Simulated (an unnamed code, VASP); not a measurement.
## Two plane-wave programs on Se

```
Se
1.0
     4.47561    0.00000    0.00000
    -2.23780    3.87599    0.00000
     0.00000    0.00000    7.95934
Se
4
Direct
  0.00000 0.00000 0.25000
  0.00000 0.00000 0.75000
  0.33333 0.66667 0.75000
  0.66667 0.33333 0.25000
```

Alike in both runs: functional PBE; k mesh 12 × 12 × 6; occupations gaussian, width 0.1 eV; no spin polarisation.

The unnamed code relaxed the structure, and its values are those at the end. VASP's run is a single point on that final structure, the one shown.

```csv
,VASP,unnamed code
version,VASP 6.6.1,unnamed code
potentials or method,"VASP PAW PBE potentials, release 64 (Se)","scalar-relativistic, plane waves, PAW"
plane-wave cutoff (eV),520,420
valence electrons in the cell,24,64
```

|  | VASP | unnamed code | unnamed code less VASP |
| --- | --- | --- | --- |
| gap on the k mesh at the Fermi level (eV) | none | none | - |
| pressure (GPa) | 0.0 | 0.0 | -0.02 |

A gap of «none» marks a metal or a gap that the smearing closes. VASP's potentials hold 24 valence electrons a cell and the unnamed code's 64, so a difference there can come from the potentials and not from the codes.
